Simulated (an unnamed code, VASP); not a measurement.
## InSb in VASP and in the unnamed code

Contents of INCAR:

```
ALGO     = Normal         # electronic algorithm
EDIFF    = 1E-7           # SCF threshold, eV
ENCUT    = 520            # plane-wave cutoff, eV
GGA      = PE             # functional
ISIF     = 2              # what is computed and relaxed
ISMEAR   = -1             # smearing method
LASPH    = True           # aspherical terms in the spheres
LCHARG   = False          # write CHGCAR
LREAL    = False          # projectors in reciprocal space
LWAVE    = False          # write WAVECAR
NBANDS   = 16             # bands
NELM     = 80             # most SCF steps
PREC     = Accurate       # precision mode
SIGMA    = 0.02           # smearing width, eV
```

File KPOINTS:

```
k-points
0
Gamma
  6 6 6
```

Contents of POSCAR:

```
InSb
1.0
   -0.0699120305      3.2751912474      3.2751912474
    3.2751912474     -0.0699120305      3.2751912474
    3.2751912474      3.2751912474     -0.0699120305
In Sb
1 1
Direct
   -0.0017440912     -0.0017440912     -0.0017440912
    0.2517440912      0.2517440912      0.2517440912
```

Input for the unnamed code:

```yaml
crystal:
  lattice:
    - [-0.0699120305, 3.2751912474, 3.2751912474]
    - [3.2751912474, -0.0699120305, 3.2751912474]
    - [3.2751912474, 3.2751912474, -0.0699120305]
  atoms:
    - { symbol: In, position: [-0.0017440912, -0.0017440912, -0.0017440912] }
    - { symbol: Sb, position: [0.2517440912, 0.2517440912, 0.2517440912] }
kpoints:
  mp_grid: { grid: [6, 6, 6] }
  band_path:
    path:
      - [0.0, 0.0, 0.0]
      - [-0.5, -0.5, 0.0]
      - [-0.375, -0.375, 0.25]
      - [-0.375, 0.0, 0.375]
      - [0.0, 0.0, 0.5]
      - [-0.5, -0.25, 0.25]
      - [-0.02474, 0.0, 0.023438]
    npoints: 1
hamiltonian:
  xc: pbe
scf:
  occupations: { method: fermi_dirac, width: 0.02 }
  n_extra_bands: 4
output:
  forces: true
  stress: true
  eigenvalues: true
  write_density: true
  write_potential: true
  elf: true
  volumetric_format: npy
```

Change from the starting cell: epitaxial_111 strain +2.0%.

Alike in both runs: task single point; functional PBE; k mesh 6 × 6 × 6; occupations fermi-dirac, width 0.02 eV; no spin polarisation.

|  | VASP | unnamed code |
| --- | --- | --- |
| version | VASP 6.6.1 | unnamed code |
| potentials or method | VASP PAW PBE potentials, release 64 (In_d, Sb) | plane waves, PAW |
| plane-wave cutoff (eV) | 520 | 420 |
| valence electrons in the cell | 18 | 28 |

```csv
,VASP,unnamed code,unnamed code less VASP
pressure (GPa),0.3,0.3,+0.02
"traceless stress, the component that is largest in VASP (GPa)",0.52,0.52,0.000
rms of the force components (eV/Å),0.010,0.010,0.0000
```

Atom by atom the forces differ by 0.000 eV/Å (rms over components). VASP's potentials hold 18 valence electrons a cell and the unnamed code's 28, so a difference there can come from the potentials and not from the codes.

Neither program's run includes spin-orbit coupling.

Cost of the runs:

- unnamed code: 2.1 s of wall time on 2 threads of an AMD EPYC 7R13 (Zen 3), started by `dft run input.yaml --threads 2 --pin off --max-ram 29491MiB --backend cpu --events-out ev --progress --plain --runs-dir out`.

Each run was timed once on a host shared with other jobs, which can slow it. A run may also have computed things that aren't shown. The unnamed code was a development build.
